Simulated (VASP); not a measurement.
Write the native input for VASP 6.6.1 that does the following.

```
Task                   : single point
Functional             : LDA
Potentials or basis    : VASP PAW LDA potentials, release 64 (Ti_sv, Nb_sv)
Cutoff                 : 500 eV
k mesh                 : 6 × 6 × 6
Occupations            : methfessel-paxton, width 0.1 eV
Spin                   : no spin polarisation
Dipole correction      : no
Further INCAR settings : ALGO = Normal; EDIFF = 1e-06; NBANDS = 32
```

The structure of Ti3Nb lies in POSCAR:

```
Ti3Nb
1.0
    4.1334330000      0.0000000000      0.0000000000
    0.0000000000      4.1334330000      0.0000000000
    0.0000000000      0.0000000000      4.1334330000
Ti Nb
3 1
Direct
    0.0000000000      0.5000000000      0.5000000000
    0.5000000000      0.0000000000      0.5000000000
    0.5000000000      0.5000000000      0.0000000000
    0.0000000000      0.0000000000      0.0000000000
```

These files were run (other wordings do the same):

INCAR

```
SYSTEM = Ti3Nb
PREC = Accurate
ENCUT = 500
EDIFF = 1E-6
ISMEAR = 1
SIGMA = 0.1
LREAL = .False.
LASPH = .True.
NELM = 120
ALGO = Normal
ISIF = 2
LWAVE = .False.
LCHARG = .True.
LELF = .True.
LVHAR = .True.
NBANDS = 32
GGA_COMPAT = .False.
```

KPOINTS

```
regular mesh
0
Gamma
  6 6 6
  0 0 0
```

Potentials or basis: VASP PAW LDA potentials, release 64 (Ti_sv, Nb_sv).

Run with:

```console
$ cat potpaw_LDA.64/Ti_sv/POTCAR potpaw_LDA.64/Nb_sv/POTCAR > POTCAR
$ mpirun -np 1 vasp_std > vasp.out
```

It gave:

The pressure is -9.4 GPa and the band gap on the k mesh is zero (an odd number of electrons rules out a gap without spin polarisation).

Caveat: the cell stands under tension.

Wall time 37 s on 1 thread of Intel Xeon 8481C (shared host), peak memory 0.17 GiB.
